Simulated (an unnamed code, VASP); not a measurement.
Two plane-wave programs on CsEu

Contents of INCAR:

```
SYSTEM = CsEu
PREC     = Accurate       ! precision mode
ENCUT    = 520            ! plane-wave cutoff, eV
EDIFF    = 1E-7           ! SCF threshold, eV
ISMEAR   = -1             ! smearing method
SIGMA    = 0.1            ! smearing width, eV
LREAL    = .FALSE.        ! projectors in reciprocal space
LASPH    = .TRUE.         ! aspherical terms in the spheres
NELM     = 150            ! most SCF steps
ALGO     = Normal         ! electronic algorithm
ISIF     = 2              ! what is computed and relaxed
LWAVE    = .FALSE.        ! write WAVECAR
LCHARG   = .FALSE.        ! write CHGCAR
ISPIN    = 2              ! spin polarisation
MAGMOM   = 0 9.1          ! initial moments
LORBIT   = 11             ! projections on sites
LMAXMIX  = 6              ! l up to which the mixer works
GGA      = PE             ! functional
NBANDS   = 24             ! bands
```

The input KPOINTS:

```
Automatic mesh
0
G
  8 8 4
  0 0 0
```

The input POSCAR:

```
CsEu
1.0
    4.3887372436      0.0000000000      0.0000000000
   -2.1943686218      3.8007578126      0.0000000000
    0.0000000000      0.0000000000      7.8728652635
Cs Eu
1 1
Direct
    0.0000000000      0.0000000000      0.5000000000
    0.6666666667      0.3333333333      0.0000000000
```

Input for the unnamed code:

```yaml
crystal:
  lattice:
    - [4.388737243582764, 0.0, 0.0]
    - [-2.194368621791382, 3.800757812571685, 0.0]
    - [0.0, 0.0, 7.872865263530642]
  atoms:
    - { symbol: Cs, position: [0.0, 0.0, 0.5] }
    - { symbol: Eu, position: [0.6666666666666666, 0.3333333333333333, 0.0], spin: 9.1 }
basis:
  ecutwfc: 500.0
kpoints:
  mp_grid:
    grid: [8, 8, 4]
hamiltonian:
  xc: pbe
magnetization:
  spin_polarized: true
scf:
  occupations:
    method: fermi_dirac
    width: 0.1
```

Alike in both runs: task single point; functional PBE; k mesh 8 × 8 × 4; occupations fermi-dirac, width 0.1 eV; collinear spin.

|  | VASP | unnamed code |
| --- | --- | --- |
| version | VASP 6.6.1 | unnamed code |
| potentials or method | VASP PAW PBE potentials, release 64 (Cs_sv, Eu), cutoff 520 eV | plane waves, PAW |
| valence electrons in the cell | 26 | 26 |

```tsv
	VASP	unnamed code	unnamed code less VASP
net moment per atom (μB)	3.83	3.83	+0.001
size of the moment on the site where the two differ most (μB)	6.75	7.21	+0.453
```

Site moments also hang on the region over which each program counts them. The unnamed code's warnings: given moment on shells.

Spin-orbit coupling is off throughout.
